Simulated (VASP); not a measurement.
Input of a VASP 6.6.1 run:

Contents of INCAR:

```
SYSTEM = Rb
PREC = Accurate ; ENCUT = 500
EDIFF = 1E-6 ; ISMEAR = -1
SIGMA = 0.1 ; LREAL = .False.
LASPH = .True. ; NELM = 120
ALGO = Normal ; ISIF = 2
LWAVE = .False. ; LCHARG = .False.
GGA = CA ; NBANDS = 16
GGA_COMPAT = .False.
```

Contents of KPOINTS:

```
Automatic mesh
0
Gamma
  4 4 2
  0 0 0
```

The input POSCAR:

```
Rb
1.0
    2.5247600000     -4.4540600000      0.1927600000
    2.5806900000      4.4860000000      0.0108000000
    0.3387600000     -0.1729200000      8.4439700000
Rb
2
Direct
    0.8667300000      0.2002600000      0.7367000000
    0.1512100000      0.8191200000      0.2665300000
```

Potentials or basis: VASP PAW LDA potentials, release 64 (Rb_sv).

Launch:

```bash
$ cat potpaw_LDA.64/Rb_sv/POTCAR > POTCAR
$ mpirun -np 1 vasp_std > vasp.out
```

Estimate the largest force.

0.055 eV/Å.

Estimate the band gap on the k mesh.

zero (bands 9 and 10 overlap by 1.51 eV).

Stress tensor (GPa, compression positive):
```
-0.38  0.01 -0.05
 0.01 -0.40  0.01
-0.05  0.01 -0.63
```

Caveat: the k points lie up to 0.37 Å⁻¹ apart, too coarse for converged energies and pressures of a metal.

Time and hardware: the LDA single point behind this (2 atoms in its input) took 95 s of wall time on one MPI rank of Intel Xeon 8481C. The host was shared with other jobs.
